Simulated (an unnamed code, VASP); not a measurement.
**One calculation of CdTe, two programs**

The input INCAR:

```
PREC = Accurate
ENCUT = 520
EDIFF = 1E-6
ISMEAR = -1
SIGMA = 0.02
LREAL = False
LASPH = True
NELM = 60
ALGO = Normal
ISIF = 2
LWAVE = False
LCHARG = True
GGA = PE
LELF = True
LVHAR = True
NBANDS = 16
```

KPOINTS

```
regular mesh
0
Gamma
  6 6 6
```

Contents of POSCAR:

```
CdTe
1.0
    0.0188925545      3.2824478948      3.2824478948
    3.2824478948      0.0188925545      3.2824478948
    3.2824478948      3.2824478948      0.0188925545
Cd Te
1 1
Direct
    0.0005719594      0.0005719594      0.0005719594
    0.2494280406      0.2494280406      0.2494280406
```

Input for the unnamed code:

```yaml
crystal:
  lattice:
    - [0.0188925545, 3.2824478948, 3.2824478948]
    - [3.2824478948, 0.0188925545, 3.2824478948]
    - [3.2824478948, 3.2824478948, 0.0188925545]
  atoms:
    - { symbol: Cd, position: [0.0005719594, 0.0005719594, 0.0005719594] }
    - { symbol: Te, position: [0.2494280406, 0.2494280406, 0.2494280406] }
kpoints:
  mp_grid: { grid: [6, 6, 6] }
  band_path:
    path:
      - [0.0, 0.0, 0.0]
      - [-0.5, -0.5, 0.0]
      - [-0.375, -0.375, 0.25]
      - [-0.375, 0.0, 0.375]
      - [0.0, 0.0, 0.5]
      - [-0.5, -0.25, 0.25]
    npoints: 1
hamiltonian:
  xc: pbe
scf:
  occupations: { method: fermi_dirac, width: 0.02 }
  n_extra_bands: 4
output:
  forces: true
  stress: true
  eigenvalues: true
```

Change from the starting cell: epitaxial_111 strain -0.5%.

Alike in both runs: task single point; functional PBE; k mesh 6 × 6 × 6; occupations fermi-dirac, width 0.02 eV; no spin polarisation.

|  | VASP | unnamed code |
| --- | --- | --- |
| version | VASP 6.6.1 | unnamed code |
| potentials or method | VASP PAW PBE potentials, release 64 (Cd, Te) | plane waves, PAW |
| plane-wave cutoff (eV) | 520 | 420 |
| valence electrons in the cell | 18 | 36 |

The unnamed code gave:

- pressure (GPa): 1.3
- traceless stress, the component that is largest in VASP (GPa): -0.11

Task: What did VASP give for the same quantities?

Result: Pressure (GPa): 1.4; traceless stress, the component that is largest in VASP (GPa): -0.11.

With one functional, cell and mesh, what is left measures potentials, basis and numerics. VASP's potentials hold 18 valence electrons a cell and the unnamed code's 36, so a difference there can come from the potentials and not from the codes.

Neither program's run includes spin-orbit coupling.

Run times:

- unnamed code: 2.9 s of wall time on 4 threads of an Intel Xeon at 2.7 GHz, started by `dft run input.yaml --threads 4 --pin off --max-ram 4608MiB --backend cpu --events-out ev --progress --plain --runs-dir out`.

Each time is that of a single run on a host shared with other jobs, which can slow it. A time includes anything else that the run computed. The unnamed code was a development build.
